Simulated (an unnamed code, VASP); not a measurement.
**Two plane-wave programs on H**

```
CELL_PARAMETERS angstrom
-1.69153 1.69153 2.05847
1.69153 -1.69153 2.05847
1.69153 1.69153 -2.05847
ATOMIC_POSITIONS crystal
H 0.90986 0.90986 0.00000
H 0.09014 0.09014 0.00000
```

Alike in both runs: task relaxation of cell and atoms; functional LDA; k mesh 14 × 14 × 14; occupations fermi-dirac, width 0.1 eV; no spin polarisation.

|  | VASP | unnamed code |
| --- | --- | --- |
| version | VASP 6.6.1 | unnamed code |
| potentials or method | VASP PAW LDA potentials, release 64 (H) | PAW with the unnamed code's default frozen-core files, scalar-relativistic |
| plane-wave cutoff (eV) | 600 | 420 |
| valence electrons in the cell | 2 | 2 |

```csv
,VASP,unnamed code,unnamed code less VASP
relaxed volume (Å³/atom),7.59,7.71,+0.120
relaxed cell length with the largest relative difference (Å),2.767,2.779,+0.0128
```

LDA's correlation is that of Perdew and Zunger in VASP and of Perdew and Wang (1992) in the unnamed code.

Noted on VASP's run: the volume moved by over 15 %.

Time and hardware:

- unnamed code: 17 s of wall time on 1 thread of an Arm Neoverse V2, started by `dft run input.yaml --threads 1 --pin off --max-ram 3072MiB --backend cpu --events-out ev --progress --plain --runs-dir out`.

Each time is that of a single run on a shared host, so it is rough. The unnamed code's time covers its whole relaxation, of 15 steps. The unnamed code was a development build. These times show the scale of the cost.
